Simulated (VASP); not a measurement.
# TmI4 (I4/m) in VASP: a series of runs, part 2 of 2

VASP 6.6.1. The steps go on from the part before.

## 3. Relaxation of cell and atoms, PBE

This run uses another cell than the first one, of 39.48 Å³/atom.

The input, INCAR:

```
SYSTEM = TmI4
PREC = Accurate ; ENCUT = 500
EDIFF = 1E-7 ; ISMEAR = 0
SIGMA = 0.2 ; LREAL = .False.
LASPH = .True. ; NELM = 200
ALGO = Normal ; ISIF = 3
LWAVE = .False. ; LCHARG = .False.
GGA = PE ; IBRION = 2
NSW = 36 ; EDIFFG = -0.08
GGA_COMPAT = .False. ; NELMIN = 4
LMAXMIX = 6
```

The input, KPOINTS:

```
Automatic mesh
0
Gamma
  3 3 3
  0 0 0
```

The input, POSCAR:

```
TmI4
1.0
   -3.5566430900      3.5566430900      3.9016491000
    3.5566430900     -3.5566430900      3.9016491000
    3.5566430900      3.5566430900     -3.9016491000
Tm I
1 4
Direct
    0.5000000000      0.5000000000      0.0000000000
    0.2161803800      0.1340078500      0.3501882300
    0.7838196200      0.8659921500      0.6498117700
    0.1340078500      0.7838196200      0.9178274700
    0.8659921500      0.2161803800      0.0821725300
```

Potentials or basis: VASP PAW PBE potentials, release 64 (Tm_3, I), 4f in core.

On the command line:

```sh
$ cat potpaw_PBE.64/Tm_3/POTCAR potpaw_PBE.64/I/POTCAR > POTCAR
$ mpirun -np 1 vasp_std > vasp.out
```

OUTCAR:

```text
SYSTEM = TmI4
   PREC = Accurate
   ENCUT = 500
   EDIFF = 1E-7
   ISMEAR = 0
   LREAL = .False.
   LASPH = .True.
   NELM = 200
   ISIF = 3
   GGA = PE
   IBRION = 2
   NSW = 36
   EDIFFG = -0.08
   NELMIN = 4

 ion  position               nearest neighbor table
   1  0.500  0.500  0.000-   3 3.29   2 3.29   5 3.29   4 3.29
   2  0.216  0.134  0.350-   5 2.56   4 2.56   1 3.29
   3  0.784  0.866  0.650-   4 2.56   5 2.56   1 3.29
   4  0.134  0.784  0.918-   3 2.56   2 2.56   1 3.29
   5  0.866  0.216  0.082-   2 2.56   3 2.56   1 3.29

  LATTYP: Found a body centered tetragonal cell.
 ALAT       =     7.1132861800
 C/A-ratio  =     1.0970032700

  Lattice vectors:

 A1 = (  -3.5566430900,   3.5566430900,   3.9016491000)
 A2 = (   3.5566430900,  -3.5566430900,   3.9016491000)
 A3 = (   3.5566430900,   3.5566430900,  -3.9016491000)

[... 283 lines left out ...]

 E-fermi :   0.2115     XC(G=0):  -6.9322

 val. band max:        0.0884530053   @ k =  -0.3333   0.3333   0.3333
 cond. band min:       0.2225781129   @ k =   0.3333   0.0000   0.0000
 fundamental gap:      0.1341251076
 Fermi energy:         0.2114802536

 k-point     1 :       0.0000    0.0000    0.0000
  band No.  band energies     occupation
      1     -25.6087      2.00000
      2     -25.2041      2.00000
      3     -25.2041      2.00000
      4     -11.4767      2.00000
      5     -10.8915      2.00000
      6     -10.8829      2.00000
[... 216 lines left out ...]
--------------------------------------- Ionic step       18  -------------------------------------------

 number of electron      37.0000003 magnetization

 Free energy of the ion-electron system (eV)
  ---------------------------------------------------
  ext. energy  EPLUGINS =         0.00000000
  ---------------------------------------------------
  free energy    TOTEN  =       -14.03018641 eV

  energy without entropy =      -13.90032119  energy(sigma->0) =      -13.96525380

 E-fermi :  -0.0224     XC(G=0):  -6.7965

 val. band max:       -0.1418436062   @ k =  -0.3333   0.3333   0.3333
 cond. band min:      -0.0168536128   @ k =   0.3333   0.0000   0.0000
 fundamental gap:      0.1249899933
 Fermi energy:        -0.0224047551

 k-point     1 :       0.0000    0.0000    0.0000
  band No.  band energies     occupation
      1     -25.9156      2.00000
      2     -25.4947      2.00000
      3     -25.4947      2.00000
      4     -11.6245      2.00000
      5     -11.0798      2.00000
      6     -11.0795      2.00000
[... 171 lines left out ...]
  FREE ENERGIE OF THE ION-ELECTRON SYSTEM (eV)
  ---------------------------------------------------
  free  energy   TOTEN  =       -14.0301864107 eV

  energy  without entropy=      -13.9003211879  energy(sigma->0) =      -13.96525380

 reached required accuracy - stopping structural energy minimisation
```

Run time: 6.2 min. Hardware: 1 thread of Intel Xeon 6975P-C (Granite Rapids), shared host; peak memory 0.34 GiB.

Results:

```yaml
Free_energy: -14.0302 eV
Relaxed_volume: 55.17 Å³/atom
Relaxed_cell: a = 7.129 Å, b = 7.129 Å, c = 7.129 Å, α = 113.07°, β = 113.07°, γ = 102.48°
Space_group_after_relaxing_to_0.1_Å: I4/m (No. 87)
Energy_gained_by_relaxing: 1964.1 meV/atom
Ionic_steps: 18
Pressure_after_relaxing: -0.1 GPa
Largest_force_after_relaxing: 0.043 eV/Å
Band_gap_on_the_k_mesh: zero (an odd number of electrons rules out a gap without spin polarisation)
```

Forces on the atoms (eV/Å):
```
Tm   0.000  0.000  0.000
I   -0.016  0.040  0.000
I    0.016 -0.040  0.000
I   -0.040 -0.016  0.000
I    0.040  0.016  0.000
```

The path:
| step | energy change (eV) | largest force (eV/Å) | pressure (GPa) | volume (Å³) |
| --- | --- | --- | --- | --- |
| 1 | 0.0000 | 9.8573 | 16.56 | 197.42 |
| 2 | -5.9429 | 1.2859 | -4.13 | 331.06 |
| 3 | -7.2473 | 1.5018 | -3.33 | 262.70 |
| 4 | -7.2669 | 1.5668 | -3.16 | 259.73 |
| 5 | -7.2740 | 1.8087 | -2.55 | 251.42 |
| 6 | -8.2496 | 1.8085 | -1.36 | 229.62 |
| 7 | -8.6596 | 0.5876 | 7.17 | 187.12 |
| 8 | -8.8863 | 1.4495 | 1.63 | 206.69 |
| 9 | -8.9366 | 1.2290 | 2.86 | 200.96 |
| 10 | -9.4505 | 0.2734 | 2.52 | 210.75 |
| 11 | -9.5077 | 0.5105 | 2.91 | 216.39 |
| 12 | -9.6568 | 0.4926 | -0.98 | 251.98 |
| 13 | -9.7060 | 0.2156 | 0.08 | 238.88 |
| 14 | -9.7419 | 0.1598 | 0.09 | 244.01 |
| 15 | -9.8031 | 0.0817 | 0.26 | 259.47 |
| 16 | -9.8102 | 0.1659 | 0.40 | 266.62 |
| 17 | -9.8145 | 0.1369 | -0.39 | 283.23 |
| 18 | -9.8203 | 0.0431 | -0.07 | 275.86 |

Final structure:
```cif
data_structure
_symmetry_space_group_name_H-M 'P 1'
_symmetry_Int_Tables_number 1
_cell_length_a 7.1291
_cell_length_b 7.1291
_cell_length_c 7.1291
_cell_angle_alpha 113.074
_cell_angle_beta 113.074
_cell_angle_gamma 102.483
_cell_volume 275.86
loop_
_atom_site_label
_atom_site_type_symbol
_atom_site_fract_x
_atom_site_fract_y
_atom_site_fract_z
_atom_site_occupancy
Tm1 Tm 0.50000 0.50000 0.00000 1
I1 I 0.30123 0.19241 0.49364 1
I2 I 0.69877 0.80759 0.50636 1
I3 I 0.19241 0.69877 0.89118 1
I4 I 0.80759 0.30123 0.10882 1
```

Levels at points of the mesh, in eV from the Fermi level:
```tsv
k point	band 14	band 15	band 16	band 17	band 18	band 19	band 20	band 21	band 22
(0.00, 0.00, 0.00)	-1.36	-0.73	-0.36	-0.21	0.04	0.04	2.18	3.35	3.44
```

Caveat: the k points lie up to 0.35 Å⁻¹ apart in the final cell, too coarse for converged energies and pressures of a metal; the volume moved by over 15 % at a fixed basis, so the end points are rough; spin-orbit coupling is left out, which moves the levels of the heavy elements; the 4f electrons are frozen in the core, so they carry no moment and show no levels; an odd number of electrons without spin polarisation forces a metal; a magnetic or distorted state may lie lower; the run has no spin polarisation; the relaxation stopped at a loose force limit of 0.08 eV/Å, so its end isn't a converged minimum. Spin polarisation is off, so any magnetic state and its effect on volume and gap are missing.

The gap in the log of VASP goes by the Fermi energy; the results here count the filled bands.